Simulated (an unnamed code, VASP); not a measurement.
Cd3Te2: VASP beside the unnamed code

```
Cd Te
1.0
     4.60000    0.00000    0.00000
    -2.30000    3.98372    0.00000
     0.00000    0.00000    7.34000
Cd Te
3 2
Direct
  0.33333 0.66667 0.63000
  0.66667 0.33333 0.37000
  0.00000 0.00000 0.00000
  0.66667 0.33333 0.77000
  0.33333 0.66667 0.23000
```

Alike in both runs: task relaxation of cell and atoms; functional PBE; k mesh 4 × 4 × 2; occupations gaussian, width 0.2 eV; no spin polarisation.

|  | VASP | unnamed code |
| --- | --- | --- |
| version | VASP 6.6.1 | unnamed code |
| potentials or method | VASP PAW PBE potentials, release 64 (Cd, Te) | scalar-relativistic, plane waves, PAW |
| plane-wave cutoff (eV) | 600 | 420 |
| valence electrons in the cell | 48 | 92 |

```tsv
	VASP	unnamed code	unnamed code less VASP
gap on the k mesh at the Fermi level, each at its own relaxed structure (eV)	none	none	-
relaxed volume (Å³/atom)	32.52	32.97	+0.446
relaxed length of the cell vector where the two differ most in proportion (Å)	7.946	8.191	+0.2451
```

A gap of «none» marks a metal or a gap that the smearing closes. VASP's potentials hold 48 valence electrons a cell and the unnamed code's 92, so a difference there can come from the potentials and not from the codes.

The k mesh is coarse, so the values compare programs but aren't converged. Neither program's run includes spin-orbit coupling. Noted on VASP's run: the volume moved by over 15 %.

Run times:

|  | VASP | unnamed code |
| --- | --- | --- |
| wall time | not given | 26 s |
| run on | 1 core | 1 thread |
| processor | Intel Xeon 8259CL | Arm Neoverse V2 |
| launch command | `mpirun -np 1 vasp_std > vasp.out` | `dft run input.yaml --threads 1 --pin off --max-ram 2560MiB --backend cpu --events-out ev --progress --plain --runs-dir out` |

Each run was timed once on a host shared with other jobs, which can slow it. The unnamed code's time covers its whole relaxation, of 6 steps. The unnamed code was a development build.
